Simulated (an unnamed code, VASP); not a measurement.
## Two plane-wave programs on BiPt

Contents of INCAR:

```
SYSTEM = BiPt
PREC = Accurate ; ENCUT = 430
EDIFF = 1E-8 ; ISMEAR = -1
SIGMA = 0.05 ; LREAL = .FALSE.
LASPH = .TRUE. ; NELM = 120
ALGO = Normal ; ISIF = 2
LWAVE = .FALSE. ; LCHARG = .FALSE.
GGA = CA ; LEFG = .TRUE.
NBANDS = 41 ; GGA_COMPAT = .FALSE.
```

The input KPOINTS:

```
regular mesh
0
G
  9 9 6
  0 0 0
```

Contents of POSCAR:

```
BiPt
1.0
    4.3435771585      0.0000000000      0.0000000000
   -2.1717885793      3.7616481626      0.0000000000
    0.0000000000      0.0000000000      5.5263586755
Bi Pt
2 2
Direct
    0.3333333333      0.6666666667      0.2500000000
    0.6666666667      0.3333333333      0.7500000000
    0.0000000000      0.0000000000      0.0000000000
    0.0000000000      0.0000000000      0.5000000000
```

Input for the unnamed code:

```yaml
crystal:
  lattice:
    - [4.3435771585, 0.0, 0.0]
    - [-2.1717885793, 3.7616481626, 0.0]
    - [0.0, 0.0, 5.5263586755]
  atoms:
    - { symbol: Bi, position: [0.3333333333, 0.6666666667, 0.25] }
    - { symbol: Bi, position: [0.6666666667, 0.3333333333, 0.75] }
    - { symbol: Pt, position: [0.0, 0.0, 0.0] }
    - { symbol: Pt, position: [0.0, 0.0, 0.5] }
kpoints:
  mp_grid: { grid: [9, 9, 6] }
scf:
  occupations: { method: fermi_dirac, width: 0.05 }
hamiltonian:
  xc: lda
  pseudopotentials: { kind: paw }
output:
  forces: true
  stress: true
  eigenvalues: true
  efg: { contact_densities: true }
```

Change from the starting cell: volume scaled by 1.02, PAW files.

Alike in both runs: task electric field gradients; functional LDA; k mesh 9 × 9 × 6; occupations fermi-dirac, width 0.05 eV; no spin polarisation.

```csv
,VASP,unnamed code
version,VASP 6.6.1,unnamed code
potentials or method,"VASP PAW LDA potentials, release 64 (Bi_d, Pt_sv_GW)","PAW with the unnamed code's default frozen-core files, scalar-relativistic"
plane-wave cutoff (eV),430,420
valence electrons in the cell,66,66
```

The unnamed code gave:

| Quantity | Value |
| --- | --- |
| size of Vzz on the site where it differs most (V/Å²) | 106.6 |

Which values does VASP return?

Size of Vzz on the site where it differs most (V/Å²): 167.6.

LDA's correlation is that of Perdew and Zunger in VASP and of Perdew and Wang (1992) in the unnamed code.

Neither program's run includes spin-orbit coupling.

How long it took:

- unnamed code: 11 s of wall time on 1 thread of an Arm Neoverse V2, started by `dft run input.yaml --threads 1 --pin off --max-ram 4096MiB --backend cpu --events-out ev --progress --plain --runs-dir out`.

Each run was timed once on a host shared with other jobs, which can slow it. A run may also have computed things that aren't shown. The unnamed code was a development build.
